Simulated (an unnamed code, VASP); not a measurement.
## One calculation of Sn, two programs

```
Sn
1.0
    -1.79560    1.84657    2.33834
     1.79560   -1.84657    2.33834
     1.79560    1.84657   -2.33834
Sn
1
Direct
  0.00000 0.00000 0.00000
```

Change from the starting cell: strain +0.040 along x and y, +0.000 along z, atoms carried along.

Alike in both runs: task single point; functional PBEsol; dispersion D3(BJ); k mesh 20 × 20 × 20; occupations gaussian, width 0.15 eV; no spin polarisation.

```csv
,VASP,unnamed code
version,VASP 6.6.1,unnamed code
potentials or method,"VASP PAW PBE potentials, release 64 (Sn_d)","scalar-relativistic, plane waves, PAW"
plane-wave cutoff (eV),520,420
valence electrons in the cell,14,14
```

```csv
,VASP,unnamed code,unnamed code less VASP
gap on the k mesh at the Fermi level (eV),none,none,-
pressure (GPa),-7.1,-7.2,-0.05
"traceless stress, the component that is largest in VASP (GPa)",-0.34,-0.33,+0.004
```

VASP's potentials were made for PBE, not for PBEsol. A gap of «none» marks a metal or a gap that the smearing closes. The unnamed code's warnings: dispersion switch in reach.

Run times:

|  | VASP | unnamed code |
| --- | --- | --- |
| wall time | not given | 41 s |
| run on | 1 core | 1 thread |
| processor | Intel Xeon Platinum 8488C (Sapphire Rapids) | Intel Xeon at 2.5 GHz (Skylake/Cascade Lake) |
| launch command | `mpirun -np 1 vasp_std > vasp.out` | `dft run input.yaml --threads 1 --pin off --max-ram 2560MiB --backend cpu --events-out ev --progress --plain --runs-dir out` |

Each time is that of a single run on a shared host, so it is rough. A run may also have computed things that aren't shown. The unnamed code was a development build.
